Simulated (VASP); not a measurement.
BeCdO2:

```xyz
4
Lattice="1.6500 0.9526 5.0000 -1.6500 0.9526 5.0000 0.0000 -1.9053 5.0000" Properties=species:S:1:pos:R:3 pbc="T T T"
Be    0.0000    0.0000    0.0000
Cd    0.0000    0.0000    7.5000
O     0.0000    0.0000    1.5000
O     0.0000    0.0000   13.5000
```

| Item | Value |
| --- | --- |
| Program | VASP 6.6.1 |
| Task | relaxation of cell and atoms |
| Functional | PBE |
| Potentials or basis | VASP PAW PBE potentials, release 64 (Be, Cd, O) |
| Cutoff | 600 eV |
| k mesh | 5 × 5 × 5 |
| Occupations | gaussian, width 0.15 eV |
| Spin | no spin polarisation |

At the start: pressure 23.4 GPa; volume 11.79 Å³/atom.

**Question.** How do energy, volume and symmetry change on relaxing?

**Answer.** Over 7 steps the energy falls by 280.3 meV/atom and the volume is 14.20 Å³/atom (+20.4 %); space group R-3m (No. 166, to 0.1 Å) before and after.

The path:
| step | energy change (eV) | largest force (eV/Å) | pressure (GPa) | volume (Å³) |
| --- | --- | --- | --- | --- |
| 1 | 0.0000 | 4.4271 | 23.40 | 47.16 |
| 2 | -0.3281 | 6.0996 | 6.03 | 59.76 |
| 3 | -1.0307 | 0.8577 | 7.33 | 53.65 |
| 4 | -1.0134 | 1.3962 | -6.09 | 59.44 |
| 5 | -1.1157 | 0.3675 | 0.20 | 56.29 |
| 6 | -1.1157 | 0.3464 | 0.32 | 56.24 |
| 7 | -1.1211 | 0.0417 | -0.32 | 56.79 |

Final structure:
```xyz
4
Lattice="1.7727 1.0235 5.2169 -1.7727 1.0235 5.2169 0.0000 -2.0469 5.2169" Properties=species:S:1:pos:R:3 pbc="T T T"
Be    0.0000    0.0000   15.6508
Cd    0.0000    0.0000    7.8254
O     0.0000    0.0000    1.4402
O     0.0000    0.0000   14.2105
```

Caveat: the k points lie up to 0.42 Å⁻¹ apart in the final cell; the volume moved by over 15 % at a fixed basis, so the end points are rough; the relaxation stopped at a loose force limit of 0.08 eV/Å, so its end isn't a converged minimum.

Time and hardware: the PBE cell relaxation behind this (4 atoms in its input) took 4 min of wall time on one MPI rank of Intel Xeon 8481C. The command was `mpirun -np 1 vasp_std > vasp.out`. The host was shared, so the time is rough.
